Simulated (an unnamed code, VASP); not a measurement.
**One calculation of Hf7Cl, two programs**

```
Hf Cl
1.0
     3.21610    0.00000    0.00000
    -1.60805    2.78522    0.00000
     0.00000    0.00000   19.30391
Hf Cl
7 1
Direct
  0.33333 0.66667 0.89137
  0.33333 0.66667 0.10863
  0.33333 0.66667 0.63052
  0.00000 0.00000 0.50000
  0.00000 0.00000 0.23653
  0.33333 0.66667 0.36948
  0.00000 0.00000 0.76347
  0.00000 0.00000 0.00000
```

Alike in both runs: functional PBE; k mesh 12 × 12 × 2; occupations gaussian, width 0.1 eV; no spin polarisation.

The unnamed code relaxed the structure, and its values are those at the end. VASP's run is a single point on that final structure, the one shown.

```csv
,VASP,unnamed code
version,VASP 6.6.1,unnamed code
potentials or method,"VASP PAW PBE potentials, release 64 (Hf_pv, Cl)","scalar-relativistic, plane waves, PAW"
plane-wave cutoff (eV),520,420
valence electrons in the cell,77,189
```

```csv
,VASP,unnamed code,unnamed code less VASP
gap on the k mesh at the Fermi level (eV),none,none,-
pressure (GPa),-0.3,0.0,+0.32
rms of the force components (eV/Å),0.024,0.003,-0.0204
```

A gap of «none» marks a metal or a gap that the smearing closes. VASP's potentials hold 77 valence electrons a cell and the unnamed code's 189, so a difference there can come from the potentials and not from the codes.

Neither program's run includes spin-orbit coupling.

Time and hardware:

|  | unnamed code | VASP |
| --- | --- | --- |
| wall time | 118 s | not given |
| run on | 1 thread | 1 core |
| processor | AMD EPYC 9R45 (Zen 5) | Intel Xeon Platinum 8259CL (Skylake/Cascade Lake) |
| launch command | `dft run input.yaml --threads 1 --pin off --max-ram 2560MiB --backend cpu --events-out ev --progress --plain --runs-dir out` | `mpirun -np 1 vasp_std > vasp.out` |

Each run was timed once on a host shared with other jobs, which can slow it. The unnamed code's time covers its whole relaxation, of 4 steps. The unnamed code was a development build.
